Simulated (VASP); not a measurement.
Write the native input for VASP 6.6.1 that does the following.

```
Task                   : single point
Functional             : LDA
Potentials or basis    : VASP PAW LDA potentials, release 64 (Fe)
Cutoff                 : 520 eV
k mesh                 : 3 × 3 × 3
Occupations            : fermi-dirac, width 0.1 eV
Spin                   : no spin polarisation
Dipole correction      : no
Further INCAR settings : ALGO = Normal; EDIFF = 1e-06; NBANDS = 10
```

The structure of Fe lies in POSCAR:

```
Fe
1.0
   -1.3498227879      1.3498227879      1.3498227879
    1.3498227879     -1.3498227879      1.3498227879
    1.3498227879      1.3498227879     -1.3498227879
Fe
1
Direct
    0.0000000000      0.0000000000      0.0000000000
```

These files were run (other wordings do the same):

INCAR

```
PREC     = Accurate       # precision mode
ENCUT    = 520            # plane-wave cutoff, eV
EDIFF    = 1E-6           # SCF threshold, eV
ISMEAR   = -1             # smearing method
SIGMA    = 0.1            # smearing width, eV
LREAL    = F              # projectors in reciprocal space
LASPH    = T              # aspherical terms in the spheres
NELM     = 100            # most SCF steps
ALGO     = Normal         # electronic algorithm
ISIF     = 2              # what is computed and relaxed
LWAVE    = F              # write WAVECAR
LCHARG   = T              # write CHGCAR
LELF     = T              # ELF
LVHAR    = T            
NBANDS   = 10             # bands
```

KPOINTS

```
Automatic mesh
0
Gamma
  3 3 3
```

Potentials or basis: VASP PAW LDA potentials, release 64 (Fe).

Command:

```bash
$ cat potpaw_LDA.64/Fe/POTCAR > POTCAR
$ mpirun -np 1 vasp_std > vasp.out
```

Results of the run:

```json
{
 "Pressure": "21.5 GPa",
 "Band gap on the k mesh": "zero (band 4 reaches 7.35 eV, above the bottom of band 5 at 7.12 eV)"
}
```

Caveat: the k points lie up to 1.10 Å⁻¹ apart; the run has no spin polarisation.

Wall time 1.2 s on 1 thread of AMD EPYC 7R13 Processor (Zen 3), with other jobs on the host, peak memory 0.08 GiB.
